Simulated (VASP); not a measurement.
Set up this calculation in VASP 6.6.1, as the native input.

```yaml
Task: single point
Functional: PBE
Dispersion: D3(BJ)
Potentials_or_basis: VASP PAW PBE potentials, release 64 (In_d, As)
Cutoff: 400 eV
k_mesh: 6 × 6 × 1
Occupations: gaussian, width 0.05 eV
Spin: no spin polarisation
Dipole_correction: yes
Further_INCAR_settings: ALGO = Normal; EDIFF = 1e-06; NBANDS = 26; NELMDL = -8
```

The structure of InAs lies in POSCAR:

```
InAs
1.0
    4.3353547912      0.0000000000      0.0000000000
   -2.1676773956      3.7545273836      0.0000000000
    0.0000000000      0.0000000000     18.8390652132
In As
2 2
Direct
    0.3333333333      0.6666666667      0.2744049425
    1.3333333333      0.6666666667      0.5249233495
    0.6666666667      0.3333333333      0.2388653550
    1.0000000000      1.0000000000      0.4893837620
```

This cell differs from its parent crystal: layers slid over each other.

The input as run:

INCAR

```
SYSTEM = InAs
PREC = Accurate
ENCUT = 400
EDIFF = 1E-6
ISMEAR = 0
SIGMA = 0.05
LREAL = .False.
LASPH = .True.
NELM = 120
ALGO = Normal
ISIF = 2
LWAVE = .False.
LCHARG = .True.
LDIPOL = .True.
IDIPOL = 3
DIPOL = 0.5 0.5 0.382
GGA = PE
IVDW = 12
LELF = .True.
LVHAR = .True.
LVACPOTAV = .True.
NBANDS = 26
GGA_COMPAT = .False.
NELMDL = -8
```

KPOINTS

```
regular mesh
0
Gamma
  6 6 1
  0 0 0
```

Potentials or basis: VASP PAW PBE potentials, release 64 (In_d, As).

Launch:

```console
$ cat potpaw_PBE.64/In_d/POTCAR potpaw_PBE.64/As/POTCAR > POTCAR
$ mpirun -np 1 vasp_std > vasp.out
```

Results of the run:

| Quantity | Value |
| --- | --- |
| Largest force | 0.128 eV/Å |
| Band gap on the k mesh | 0.11 eV |
| Dispersion energy per atom | -0.175 eV |

Caveat: the cell differs from its parent crystal (layers slid over each other); semilocal functionals underestimate gaps, and a narrow one can read as zero; spin-orbit coupling is left out, which moves the levels of the heavy elements.

Run time: 70 s on 1 thread of Intel(R) Xeon(R) Processor (Emerald Rapids) (shared host), peak memory 0.31 GiB.
